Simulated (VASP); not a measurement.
Here is a VASP 6.6.1 calculation.

INCAR

```
PREC = Accurate
ENCUT = 500
EDIFF = 1E-6
ISMEAR = 0
SIGMA = 0.15
LREAL = False
LASPH = True
NELM = 120
ALGO = Normal
ISIF = 2
LWAVE = False
LCHARG = False
GGA = PE
NBANDS = 46
GGA_COMPAT = False
```

Contents of KPOINTS:

```
regular mesh
0
Gamma
  3 3 1
```

File POSCAR:

```
Hg2SbI
1.0
    4.4767634333      0.0000000000      0.0000000000
   -2.2383817167      3.8769908600      0.0000000000
    0.0000000000      0.0000000000     14.5530690375
Hg Sb I
4 2 2
Direct
    0.3333333333      0.6666666667      0.8932975980
    0.6666666667      0.3333333333      0.3932975980
    0.3333333333      0.6666666667      0.6067024020
    0.6666666667      0.3333333333      0.1067024020
    0.0000000000      0.0000000000      0.0000000000
    0.0000000000      0.0000000000      0.5000000000
    0.6666666667      0.3333333333      0.7500000000
    0.3333333333      0.6666666667      0.2500000000
```

Potentials or basis: VASP PAW PBE potentials, release 64 (Hg, Sb, I).

Command:

```sh
$ cat potpaw_PBE.64/Hg/POTCAR potpaw_PBE.64/Sb/POTCAR potpaw_PBE.64/I/POTCAR > POTCAR
$ mpirun -np 1 vasp_std > vasp.out
```

Task: What does it give for the pressure?

Result: 0.2 GPa.

Task: Predict the band gap on the k mesh.

Result: Zero (bands 36 and 37 overlap by 0.58 eV).

Task: Predict the largest force.

Result: 0.031 eV/Å.

Forces on the atoms (eV/Å):
```
Hg   0.000  0.000  0.031
Hg   0.000  0.000  0.031
Hg   0.000  0.000 -0.031
Hg   0.000  0.000 -0.031
Sb   0.000  0.000  0.000
Sb   0.000  0.000  0.000
I    0.000  0.000  0.000
I    0.000  0.000  0.000
```

Caveat: the k points lie up to 0.54 Å⁻¹ apart, too coarse for converged energies and pressures of a metal; spin-orbit coupling is left out, which moves the levels of the heavy elements.

Time and hardware: the PBE single point behind this (8 atoms in its input) took 1.9 min (wall time) on one MPI rank of Intel Xeon 8481C. The host was shared with other jobs.
